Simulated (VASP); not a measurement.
Input of a VASP 6.6.1 run:

Contents of INCAR:

```
SYSTEM = Si2SnB3
ALGO = Normal
EDIFF = 1E-7
ENCUT = 520
GGA = PE
ISIF = 2
ISMEAR = 0
LASPH = .TRUE.
LCHARG = .FALSE.
LREAL = .FALSE.
LWAVE = .FALSE.
NBANDS = 24
NELM = 60
PREC = Accurate
SIGMA = 0.1
```

The input KPOINTS:

```
k-points
0
G
  6 6 10
  0 0 0
```

POSCAR

```
Si2SnB3
1.0
    3.4069772917     -4.1467443586      0.0000000000
    3.4069772917      4.1467443586      0.0000000000
    0.0000000000      0.0000000000      2.9070970418
Si Sn B
2 1 3
Direct
    0.5000000000      0.0000000000      0.5000000000
    0.0000000000      0.5000000000      0.5000000000
    0.5000000000      0.5000000000      0.0000000000
    0.1056420176      0.8943579824      0.5000000000
    0.8943579824      0.1056420176      0.5000000000
    0.0000000000      0.0000000000      0.0000000000
```

Potentials or basis: VASP PAW PBE potentials, release 64 (Si, Sn_d, B).

Run with:

```bash
$ cat potpaw_PBE.64/Si/POTCAR potpaw_PBE.64/Sn_d/POTCAR potpaw_PBE.64/B/POTCAR > POTCAR
$ mpirun -np 1 vasp_std > vasp.out
```

(1) Estimate the band gap on the k mesh.

(2) Estimate the largest force.

(3) Predict the pressure.

## Answers

(1) zero (an odd number of electrons rules out a gap without spin polarisation).

(2) 0.005 eV/Å.

(3) 0.0 GPa.

Caveat: spin-orbit coupling is left out, which moves the levels of the heavy elements; an odd number of electrons without spin polarisation forces a metal; a magnetic or distorted state may lie lower.

The PBE single point behind this (6 atoms in its input) took 61 s of wall time on one MPI rank of AMD EPYC 9R45 (Zen 5). The host was shared, so the time is rough.
